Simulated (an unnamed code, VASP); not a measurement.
One calculation of Cu, two programs

The input INCAR:

```
SYSTEM = Cu
ALGO = Normal ; EDIFF = 1E-6
ENCUT = 520 ; GGA = CA
ISIF = 2 ; ISMEAR = 0
LASPH = .True. ; LCHARG = .False.
LREAL = .False. ; LWAVE = .False.
NBANDS = 12 ; NELM = 80
PREC = Accurate ; SIGMA = 0.15
```

KPOINTS

```
k-points
0
Gamma
  24 24 24
  0 0 0
```

POSCAR

```
Cu
1.0
   -1.4022945808      1.4022945808      1.2783317399
    1.4022945808     -1.4022945808      1.2783317399
    1.4022945808      1.4022945808     -1.2783317399
Cu
1
Direct
    0.0000000000      0.0000000000      0.0000000000
```

Input for the unnamed code:

```yaml
crystal:
  lattice:
    - [-1.4022945808, 1.4022945808, 1.2783317399]
    - [1.4022945808, -1.4022945808, 1.2783317399]
    - [1.4022945808, 1.4022945808, -1.2783317399]
  atoms:
    - { symbol: Cu, position: [0.0, 0.0, 0.0] }
basis:
  ecutwfc: 520.0
kpoints:
  mp_grid: { grid: [24, 24, 24] }
hamiltonian:
  xc: lda
  pseudopotentials: { kind: paw, paw: { folder: soft_1 } }
scf:
  occupations: { method: gaussian, width: 0.15 }
output:
  forces: true
  stress: true
  eigenvalues: true
```

Alike in both runs: task single point; functional LDA; k mesh 24 × 24 × 24; occupations gaussian, width 0.15 eV; no spin polarisation.

|  | VASP | unnamed code |
| --- | --- | --- |
| version | VASP 6.6.1 | unnamed code |
| potentials or method | VASP PAW LDA potentials, release 64 (Cu) | scalar-relativistic, plane waves, PAW |
| plane-wave cutoff (eV) | 520 | 520 |
| valence electrons in the cell | 11 | 19 |

The unnamed code gave:

- gap on the k mesh at the Fermi level (eV): none
- pressure (GPa): 19.2
- traceless stress, the component that is largest in VASP (GPa): 1.14

Q: Which values does VASP return?

A: gap on the k mesh at the Fermi level (eV): none; pressure (GPa): 20.2; traceless stress, the component that is largest in VASP (GPa): 1.18.

The unnamed code warns that its potentials were made for another functional, while VASP's fit it. LDA's correlation is that of Perdew and Zunger in VASP and of Perdew and Wang (1992) in the unnamed code. A gap of «none» marks a metal or a gap that the smearing closes. VASP's potentials hold 11 valence electrons a cell and the unnamed code's 19, so a difference there can come from the potentials and not from the codes.

Run times:

- unnamed code: 4.1 s of wall time on 1 thread of an AMD EPYC 9R45 (Zen 5), started by `dft run input.yaml --threads 1 --pin off --max-ram 2048MiB --backend cpu --events-out ev --progress --plain --runs-dir out`.

Each time is that of a single run on a host shared with other jobs, which can slow it. A time includes anything else that the run computed. The unnamed code was a development build.
